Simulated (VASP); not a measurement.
# Cu (P6_3/mmc) in VASP: a series of runs

Aim: see how the results for Cu move with the level of theory and the settings. Levels: BLYP, r2SCAN0, HSE06, PBEsol-based global hybrid with 25 % exact exchange. Tasks: relaxation of cell and atoms, single point.

Program: VASP 6.6.1. These are calculated values, not measurements. Logs are shortened: lines on timing, memory, paths and dates and some standing lists are left out, and cuts for length are marked.

### 1 The cell of the first run

It takes space group P6_3/mmc (No. 194, hexagonal). Conventional cell: a = 2.534 Å, b = 2.534 Å, c = 4.113 Å, α = 90.00°, β = 90.00°, γ = 120.00°. Cu (site symmetry -6m2) has 12 Cu at 2.52 to 2.53 Å within 3.3 Å.

This isn't the form of Cu at room conditions, which is fcc.

### 2 Relaxation of cell and atoms, BLYP

The input, INCAR:

```
SYSTEM = Cu
AGGAC = 1.0
AGGAX = 1.0
ALDAC = 0.0
ALDAX = 1.0
ALGO = Normal
EDIFF = 1E-7
EDIFFG = -0.01
ENCUT = 820
GGA = B5
GGA_COMPAT = .False.
IBRION = 2
ISIF = 3
ISMEAR = -1
LASPH = .True.
LCHARG = .False.
LREAL = .False.
LWAVE = .False.
NELM = 120
NELMIN = 4
NSW = 60
PREC = Accurate
SIGMA = 0.05
```

The input, KPOINTS:

```
k-points
0
Gamma
  12 12 7
  0 0 0
```

The input, POSCAR:

```
Cu
1.0
    2.5340966698      0.0000000000      0.0000000000
   -1.2670483349      2.1945920917      0.0000000000
    0.0000000000      0.0000000000      4.1125710000
Cu
2
Direct
    0.6666666667      0.3333333333      0.7500000000
    0.3333333333      0.6666666667      0.2500000000
```

Potentials or basis: VASP PAW PBE potentials, release 64 (Cu_sv_GW).

Command:

```sh
cat potpaw_PBE.64/Cu_sv_GW/POTCAR > POTCAR
mpirun -np 1 vasp_std > vasp.out
```

OUTCAR:

```text
SYSTEM = Cu
   EDIFF = 1E-7
   EDIFFG = -0.01
   ENCUT = 820
   GGA = B5
   IBRION = 2
   ISIF = 3
   ISMEAR = -1
   LASPH = .True.
   LREAL = .False.
   NELM = 120
   NELMIN = 4
   NSW = 60
   PREC = Accurate

 ion  position               nearest neighbor table
   1  0.667  0.333  0.750-   2 2.52   2 2.52   2 2.52   2 2.52   2 2.52   2 2.52
   2  0.333  0.667  0.250-   1 2.52   1 2.52   1 2.52   1 2.52   1 2.52   1 2.52

  LATTYP: Found a hexagonal cell.
 ALAT       =     2.5340966698
 C/A-ratio  =     1.6228942838

  Lattice vectors:

 A1 = (   2.5340966698,   0.0000000000,   0.0000000000)
 A2 = (  -1.2670483349,   2.1945920917,   0.0000000000)
 A3 = (   0.0000000000,   0.0000000000,   4.1125710000)

Analysis of symmetry for initial positions (statically):
=====================================================================
 Subroutine PRICEL returns:
 Original cell was already a primitive cell.

 Routine SETGRP: Setting up the symmetry group for a
 hexagonal supercell.

 Subroutine GETGRP returns: Found 24 space group operations
 (whereof 12 operations were pure point group operations)
 out of a pool of 24 trial point group operations.

The static configuration has the point symmetry D_3d.
 The point group associated with its full space group is D_6h.

Analysis of symmetry for dynamics (positions and initial velocities):
=====================================================================
 Subroutine PRICEL returns:
 Original cell was already a primitive cell.

 Routine SETGRP: Setting up the symmetry group for a
 hexagonal supercell.

 Subroutine GETGRP returns: Found 24 space group operations
 (whereof 12 operations were pure point group operations)
 out of a pool of 24 trial point group operations.

The dynamic configuration has the point symmetry D_3d.
 The point group associated with its full space group is D_6h.

 Subroutine INISYM returns: Found 24 space group operations
 (whereof 12 operations are pure point group operations),
 and found     1 'primitive' translations

----------------------------------------------------------------------------------------

                                     Primitive cell

[... 107 lines left out ...]
   IALGO  =     38    algorithm
   IMIX   =      4    mixing-type and parameters
     AMIX     =   0.40;   BMIX     =  1.00
     AMIX_MAG =   1.60;   BMIX_MAG =  1.00
  volume/ion in A,a.u.               =      11.44        77.17
  Fermi-wavevector in a.u.,A,eV,Ry     =   1.938977  3.664134 51.152874  3.759630
  Thomas-Fermi vector in A             =   2.969205
   LORBIT       =      0    0 simple, 1 ext, 2 COOP (PROOUT), +10 PAW based schemes
   GGA     = B5    functional components
   LHFCALC =     F    Hartree Fock is set to
   AEXX    =    0.0000 exact exchange contribution
   IVDW    =     0    specifies the selected vdW correction
   LEPSILON=     F    determine dielectric tensor
   LRPA    =     F    only Hartree local field effects (RPA)
 conjugate gradient relaxation of ions
 non-spin polarized calculation
  energy-cutoff  :      820.00
  volume of cell :       22.87
 maximum number of plane-waves:      1239
 NGX is ok and might be reduce to    24

--------------------------------------- Ionic step        1  -------------------------------------------

 number of electron      38.0000018 magnetization

 Free energy of the ion-electron system (eV)
  ---------------------------------------------------
  ext. energy  EPLUGINS =         0.00000000
  ---------------------------------------------------
  free energy    TOTEN  =        -5.92993371 eV

  energy without entropy =       -5.92174978  energy(sigma->0) =       -5.92584174

------------------------ aborting loop because EDIFF is reached ----------------------------------------

  FORCE on cell =-STRESS in cart. coord.  units (eV):
  Direction    XX          YY          ZZ          XY          YZ          ZX
  --------------------------------------------------------------------------------------
  -------------------------------------------------------------------------------------
  Total        2.0967018      2.0967018      2.1028422     -0.0000000     -0.0000000      0.0000000
  in kB      146.8780333    146.8780333    147.3081842     -0.0000000     -0.0000000      0.0000000
  external PRESSURE =     147.0214169 kB  Pullay stress =       0.0000000 kB
[... 89 lines left out ...]
  FREE ENERGIE OF THE ION-ELECTRON SYSTEM (eV)
  ---------------------------------------------------
  free  energy   TOTEN  =        -6.0204725808 eV

  energy  without entropy=       -6.0119994579  energy(sigma->0) =       -6.01623602

[... ionic steps 4 to 8 ...]

--------------------------------------- Ionic step        9  -------------------------------------------

 number of electron      37.9999979 magnetization

------------------------ aborting loop because EDIFF is reached ----------------------------------------
[... 67 lines left out ...]
--------------------------------------- Ionic step       11  -------------------------------------------

 number of electron      37.9999979 magnetization

 Free energy of the ion-electron system (eV)
  ---------------------------------------------------
  ext. energy  EPLUGINS =         0.00000000
  ---------------------------------------------------
  free energy    TOTEN  =        -6.02061911 eV

  energy without entropy =       -6.01280290  energy(sigma->0) =       -6.01671100

 E-fermi :   7.3869     XC(G=0): -12.4803

 val. band max:        7.3193118812   @ k =   0.2500   0.2500   0.2857
 cond. band min:       7.3984328526   @ k =   0.5000  -0.0000   0.2857
 fundamental gap:      0.0791209714
 Fermi energy:         7.3868794441

 k-point     1 :       0.0000    0.0000    0.0000
  band No.  band energies     occupation
      1    -104.5668      2.00000
      2    -104.5557      2.00000
      3     -62.2892      2.00000
      4     -62.1996      2.00000
      5     -62.1996      2.00000
      6     -62.1965      2.00000
[... 613 lines left out ...]
     22      14.8892      0.00000
     23      20.2361      0.00000

 [... further k-points ...]

------------------------ aborting loop because EDIFF is reached ----------------------------------------

  FORCE on cell =-STRESS in cart. coord.  units (eV):
  Direction    XX          YY          ZZ          XY          YZ          ZX
  --------------------------------------------------------------------------------------
  -------------------------------------------------------------------------------------
  Total       -0.0158808     -0.0158808      0.0086170      0.0000000      0.0000000      0.0000000
  in kB       -1.0186690     -1.0186690      0.5527342      0.0000000      0.0000000      0.0000000
  external PRESSURE =      -0.4948679 kB  Pullay stress =       0.0000000 kB
[... 17 lines left out ...]
  FREE ENERGIE OF THE ION-ELECTRON SYSTEM (eV)
  ---------------------------------------------------
  free  energy   TOTEN  =        -6.0206191052 eV

  energy  without entropy=       -6.0128029031  energy(sigma->0) =       -6.01671100

 reached required accuracy - stopping structural energy minimisation
```

OSZICAR:

```text
N       E                     dE             d eps       ncg     rms          rms(c)
DAV:   1     0.895923998169E+03    0.89592E+03   -0.32239E+04  5085   0.771E+03
DAV:   2     0.745432348930E+02   -0.82138E+03   -0.80255E+03  5711   0.164E+03
DAV:   3    -0.422494491650E+01   -0.78768E+02   -0.77718E+02  6482   0.636E+02
[... 106 lines left out ...]
DAV:   1    -0.602067773915E+01   -0.60789E-04   -0.16079E-03  4186   0.263E+00    0.676E-02
DAV:   2    -0.602065534485E+01    0.22394E-04   -0.65793E-04  5113   0.156E+00    0.364E-02
DAV:   3    -0.602062097628E+01    0.34369E-04   -0.17815E-04  4814   0.834E-01    0.131E-02
DAV:   4    -0.602061913697E+01    0.18393E-05   -0.44037E-06  6508   0.833E-02    0.158E-03
DAV:   5    -0.602061910517E+01    0.31798E-07   -0.20628E-08  2045   0.511E-03
  11 F= -.60206191E+01 E0= -.60167110E+01  d E =-.642728E-04
```

CONTCAR:

```text
Cu
   1.00000000000000
     2.6149920110505165   -0.0000000000000000   -0.0000000000000000
    -1.3074960055252582    2.2646495122714971    0.0000000000000000
     0.0000000000000000   -0.0000000000000000    4.2177177030235438
  Cu
     2
Direct
     0.6666666667000030    0.3333333332999970    0.7500000000000000
     0.3333333332999970    0.6666666667000030    0.2500000000000000

  0.00000000E+00  0.00000000E+00  0.00000000E+00
  0.00000000E+00  0.00000000E+00  0.00000000E+00
```

Wall time 13 min (1 thread of Intel Xeon 6975P-C (Granite Rapids), shared host); peak memory 0.23 GiB.

What came out:

```yaml
Free_energy: -6.0206 eV
Relaxed_volume: 12.49 Å³/atom
Relaxed_cell: a = 2.615 Å, b = 2.615 Å, c = 4.218 Å, α = 90.00°, β = 90.00°, γ = 120.00°
Space_group_after_relaxing_to_0.1_Å: P6_3/mmc (No. 194)
Energy_gained_by_relaxing: 45.3 meV/atom
Ionic_steps: 11
Pressure_after_relaxing: 0.0 GPa
Band_gap_on_the_k_mesh: zero (bands 19 and 20 overlap by 5.73 eV)
```

The path:
| step | energy change (eV) | largest force (eV/Å) | pressure (GPa) | volume (Å³) |
| --- | --- | --- | --- | --- |
| 1 | 0.0000 | 0.0000 | 14.70 | 22.87 |
| 2 | -0.0544 | 0.0000 | -7.36 | 26.52 |
| 3 | -0.0905 | 0.0000 | -0.28 | 25.01 |
| 4 | -0.0905 | 0.0000 | -0.05 | 24.96 |
| 5 | -0.0905 | 0.0000 | 0.19 | 24.92 |
| 6 | -0.0906 | 0.0000 | 0.33 | 24.92 |
| 7 | -0.0906 | 0.0000 | 0.27 | 24.93 |
| 8 | -0.0907 | 0.0000 | -0.29 | 25.02 |
| 9 | -0.0907 | 0.0000 | -0.10 | 24.99 |
| 10 | -0.0907 | 0.0000 | 0.04 | 24.97 |
| 11 | -0.0907 | 0.0000 | -0.05 | 24.98 |

Final structure:
```
Cu
1.0
     2.61499    0.00000    0.00000
    -1.30750    2.26465    0.00000
     0.00000    0.00000    4.21772
Cu
2
Direct
  0.66667 0.33333 0.75000
  0.33333 0.66667 0.25000
```

Levels at points of the mesh, in eV from the Fermi level:
| k point | band 16 | band 17 | band 18 | band 19 | band 20 | band 21 | band 22 | band 23 |
| --- | --- | --- | --- | --- | --- | --- | --- | --- |
| (0.00, 0.00, 0.00) | -2.45 | -2.45 | -1.72 | -1.72 | -0.58 | 3.60 | 20.49 | 20.49 |
| (0.50, 0.00, 0.00) | -1.64 | -1.58 | -1.54 | 0.05 | 1.40 | 7.61 | 7.85 | 10.41 |

Caveat: the PAW data sets were made with another functional, which shifts forces and pressure a little.

### 3 Single point, r2SCAN0

POSCAR is that of step 2.

The input, INCAR.step1:

```
PREC     = Accurate       # precision mode
ENCUT    = 520            # plane-wave cutoff, eV
EDIFF    = 1E-5           # SCF threshold, eV
ISMEAR   = -1             # smearing method
SIGMA    = 0.05           # smearing width, eV
LREAL    = F              # projectors in reciprocal space
LASPH    = T              # aspherical terms in the spheres
NELM     = 120            # most SCF steps
ALGO     = Normal         # electronic algorithm
ISIF     = 2              # what is computed and relaxed
LWAVE    = T              # write WAVECAR
LCHARG   = F              # write CHGCAR
GGA      = PE             # functional
NBANDS   = 18             # bands
GGA_COMPAT= F            
KPAR     = 8
```

The input, INCAR.step2:

```
PREC     = Accurate       # precision mode
ENCUT    = 520            # plane-wave cutoff, eV
EDIFF    = 1E-6           # SCF threshold, eV
ISMEAR   = -1             # smearing method
SIGMA    = 0.05           # smearing width, eV
LREAL    = F              # projectors in reciprocal space
LASPH    = T              # aspherical terms in the spheres
NELM     = 120            # most SCF steps
ALGO     = Normal         # electronic algorithm
ISIF     = 2              # what is computed and relaxed
LWAVE    = F              # write WAVECAR
LCHARG   = F              # write CHGCAR
METAGGA  = R2SCAN         # meta-GGA
LHFCALC  = T              # exact exchange
AEXX     = 0.25           # exact-exchange fraction
LMIXTAU  = T            
PRECFOCK = Normal       
ISTART   = 1            
NBANDS   = 18             # bands
GGA_COMPAT= F            
KPAR     = 8
```

The input, KPOINTS:

```
regular mesh
0
Gamma
  7 7 4
```

Potentials or basis: VASP PAW PBE potentials, release 64 (Cu).

Command:

```sh
cat potpaw_PBE.64/Cu/POTCAR > POTCAR
cp INCAR.step1 INCAR
mpirun -np 8 vasp_std > vasp.out
cp INCAR.step2 INCAR
mpirun -np 8 vasp_std > vasp.out
```

Run time: 14 min. Hardware: 8 MPI ranks of Intel Xeon Platinum 8488C (Sapphire Rapids), shared host; peak memory 0.14 GiB.

Results (log left out):

```yaml
Free_energy: -18.7435 eV
Pressure: 2.6 GPa
Band_gap_on_the_k_mesh: zero (bands 11 and 12 overlap by 7.12 eV)
```

Stress tensor (GPa, compression positive):
```
2.41 0.00 0.00
0.00 2.41 0.00
0.00 0.00 3.03
```

Levels at points of the mesh, in eV from the Fermi level:
```
           k point  band 8  band 9  band 10  band 11  band 12  band 13  band 14  band 15
(0.00, 0.00, 0.00)   -4.44   -4.44    -3.46    -3.46    -1.20     5.38    23.72    25.00
(0.00, 0.00, 0.50)   -5.00   -3.79    -3.79    -3.78    -3.78    15.05    15.05    24.49
```

Caveat: the k points lie up to 0.41 Å⁻¹ apart, too coarse for converged energies and pressures of a metal; the PAW data sets were made with another functional, which shifts forces and pressure a little.

### 4 Single point, HSE06

POSCAR is that of step 3.

The input, INCAR.step1:

```
PREC = Accurate
ENCUT = 520
EDIFF = 1E-5
ISMEAR = -1
SIGMA = 0.05
LREAL = False
LASPH = True
NELM = 60
ALGO = Normal
ISIF = 2
LWAVE = True
LCHARG = False
NBANDS = 18
GGA = PE
```

The input, INCAR.step2:

```
PREC = Accurate
ENCUT = 520
EDIFF = 1E-6
ISMEAR = -1
SIGMA = 0.05
LREAL = False
LASPH = True
NELM = 60
ALGO = Normal
ISIF = 2
LWAVE = False
LCHARG = False
GGA = PE
LHFCALC = True
HFSCREEN = 0.2079
PRECFOCK = Normal
NBANDS = 18
ISTART = 1
```

The input, KPOINTS:

```
regular mesh
0
Gamma
  6 6 4
```

Command:

```sh
cat potpaw_PBE.64/Cu/POTCAR > POTCAR
cp INCAR.step1 INCAR
mpirun -np 1 vasp_std > vasp.out
cp INCAR.step2 INCAR
mpirun -np 1 vasp_std > vasp.out
```

It took 34 min on 1 thread of Intel Xeon Platinum 8259CL at 2.50GHz (Skylake/Cascade Lake), shared host; peak memory 0.24 GiB.

It converged, with:

| Item | Value |
| --- | --- |
| Free energy | -7.1917 eV |
| Pressure | 8.5 GPa |
| Band gap on the k mesh | zero (bands 11 and 12 overlap by 8.05 eV) |

Stress tensor (GPa, compression positive):
```
9.37 0.00 0.00
0.00 9.37 0.00
0.00 0.00 6.62
```

Levels at points of the mesh, in eV from the Fermi level:
```csv
k point,band 9,band 10,band 11,band 12,band 13,band 14
"(0.00, 0.00, 0.00)",-3.64,-2.69,-2.69,-0.70,5.10,23.04
"(0.50, 0.00, 0.00)",-2.55,-2.47,0.11,2.21,9.26,9.83
"(0.00, 0.00, 0.50)",-2.99,-2.99,-2.99,-2.99,14.51,14.51
"(0.50, 0.00, 0.50)",-2.51,-2.51,1.00,1.00,6.16,6.16
```

Caveat: the k points lie up to 0.48 Å⁻¹ apart, too coarse for converged energies and pressures of a metal; the PAW data sets were made with another functional, which shifts forces and pressure a little.

### 5 Single point, PBEsol-based global hybrid with 25 % exact exchange

This run uses another cell than the first one, of 11.59 Å³/atom.

The input, POSCAR:

```
Cu
1.0
    2.5563847620      0.0000000000      0.0000000000
   -1.2781923810      2.2138941458      0.0000000000
    0.0000000000      0.0000000000      4.0956451833
Cu
2
Direct
    0.6666666667      0.3333333333      0.7500000000
    0.3333333333      0.6666666667      0.2500000000
```

The input, INCAR.step1:

```
ALGO = Normal
EDIFF = 1E-5
ENCUT = 520
GGA = PE
ISIF = 2
ISMEAR = -1
LASPH = T
LCHARG = F
LREAL = F
LWAVE = T
NBANDS = 18
NELM = 60
PREC = Accurate
SIGMA = 0.05
```

The input, INCAR.step2:

```
AEXX = 0.25
ALGO = Normal
EDIFF = 1E-7
ENCUT = 520
GGA = PS
ISIF = 2
ISMEAR = -1
ISTART = 1
LASPH = T
LCHARG = F
LHFCALC = T
LREAL = F
LWAVE = F
NBANDS = 18
NELM = 60
PREC = Accurate
PRECFOCK = Normal
SIGMA = 0.05
```

The input, KPOINTS:

```
k-points
0
Gamma
  6 6 4
```

Command:

```sh
cat potpaw_PBE.64/Cu/POTCAR > POTCAR
cp INCAR.step1 INCAR
mpirun -np 1 vasp_std > vasp.out
cp INCAR.step2 INCAR
mpirun -np 1 vasp_std > vasp.out
```

Run time: 42 min. Hardware: 1 thread of Intel Xeon Platinum 8259CL at 2.50GHz (Skylake/Cascade Lake), shared host; peak memory 0.15 GiB.

Results (log left out):

* Free energy: -8.4684 eV
* Pressure: 0.3 GPa
* Band gap on the k mesh: zero (bands 11 and 12 overlap by 8.68 eV)

Levels at points of the mesh, in eV from the Fermi level:
| k point | band 7 | band 8 | band 9 | band 10 | band 11 | band 12 | band 13 | band 14 | band 15 | band 16 |
| --- | --- | --- | --- | --- | --- | --- | --- | --- | --- | --- |
| (0.00, 0.00, 0.00) | -3.98 | -3.75 | -3.75 | -2.76 | -2.76 | -0.57 | 5.88 | 23.44 | 24.26 | 24.26 |
| (0.50, 0.00, 0.00) | -3.84 | -2.71 | -2.61 | -2.57 | 0.68 | 2.76 | 9.93 | 10.52 | 12.98 | 13.71 |
| (0.00, 0.00, 0.50) | -4.29 | -4.29 | -3.07 | -3.07 | -3.07 | -3.07 | 15.42 | 15.42 | 24.18 | 24.18 |
| (0.50, 0.00, 0.50) | -2.85 | -2.85 | -2.60 | -2.60 | 1.61 | 1.61 | 6.72 | 6.72 | 18.49 | 18.49 |

Caveat: the k points lie up to 0.47 Å⁻¹ apart, too coarse for converged energies and pressures of a metal; the PAW data sets were made with another functional, which shifts forces and pressure a little.

### 6 Overview

| task | level | potentials or basis | cell | k mesh | cutoff (eV) | grid for exact exchange (PRECFOCK) | second try | share of exact exchange | screening parameter | gap on the mesh (eV) | pressure (GPa) |
| --- | --- | --- | --- | --- | --- | --- | --- | --- | --- | --- | --- |
| relaxation of cell and atoms | BLYP | VASP PAW PBE potentials, release 64 (Cu_sv_GW) | relaxed from a = 2.534, b = 2.534, c = 4.113 Å, angles 90.0, 90.0, 120.0°, 2 atoms | 12 × 12 × 7 | 820 | - | - | - | - | none | 0.0 |
| single point | r2SCAN0 | VASP PAW PBE potentials, release 64 (Cu) | a = 2.534, b = 2.534, c = 4.113 Å, angles 90.0, 90.0, 120.0°, 2 atoms | 7 × 7 × 4 | 520 | Normal | timeout | 0.25 | - | none | 2.6 |
| single point | HSE06 | VASP PAW PBE potentials, release 64 (Cu) | a = 2.534, b = 2.534, c = 4.113 Å, angles 90.0, 90.0, 120.0°, 2 atoms | 6 × 6 × 4 | 520 | Normal | - | 0.25 | 0.2079 1/Å | none | 8.5 |
| single point | PBEsol-based global hybrid with 25 % exact exchange | VASP PAW PBE potentials, release 64 (Cu) | a = 2.556, b = 2.556, c = 4.096 Å, angles 90.0, 90.0, 120.0°, 2 atoms | 6 × 6 × 4 | 520 | Normal | - | 0.25 | - | none | 0.3 |

Alike in all rows: no spin polarisation; smearing fermi-dirac 0.05 eV.

Caveats: some runs use coarse meshes; the PAW data sets were made with another functional, which shifts forces and pressure a little.

Total energies depend on the potentials used, so only differences within one code and one set of settings carry meaning.

The gap in the log of VASP goes by the Fermi energy; the results here count the filled bands.